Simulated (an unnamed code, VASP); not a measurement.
One calculation of Cs3Si, two programs

```xyz
4
Lattice="5.9514 0.0000 0.0000 0.0000 5.9514 0.0000 0.0000 0.0000 5.9514" Properties=species:S:1:pos:R:3 pbc="T T T"
Cs    0.0000    2.9757    2.9757
Cs    2.9757    0.0000    2.9757
Cs    2.9757    2.9757    0.0000
Si    0.0000    0.0000    0.0000
```

Alike in both runs: functional PBE; k mesh 8 × 8 × 8; occupations gaussian, width 0.1 eV; no spin polarisation.

The unnamed code relaxed the structure, and its values are those at the end. VASP's run is a single point on that final structure, the one shown.

```csv
,VASP,unnamed code
version,VASP 6.6.1,unnamed code
potentials or method,"VASP PAW PBE potentials, release 64 (Cs_sv, Si)","scalar-relativistic, plane waves, PAW"
plane-wave cutoff (eV),520,420
valence electrons in the cell,31,31
```

|  | VASP | unnamed code | unnamed code less VASP |
| --- | --- | --- | --- |
| gap on the k mesh at the Fermi level (eV) | none | none | - |
| pressure (GPa) | 0.0 | 0.0 | -0.02 |

A gap of «none» marks a metal or a gap that the smearing closes. With one functional, cell and mesh, what is left measures potentials, basis and numerics.

Spin-orbit coupling is off throughout.

Time and hardware:

- unnamed code: 45 s of wall time on 1 thread of an Arm Neoverse V1, started by `dft run input.yaml --threads 1 --pin off --max-ram 2560MiB --backend cpu --events-out ev --progress --plain --runs-dir out`.

Each time is that of a single run on a host shared with other jobs, which can slow it. The unnamed code's time covers its whole relaxation, of 4 steps. The unnamed code was a development build.
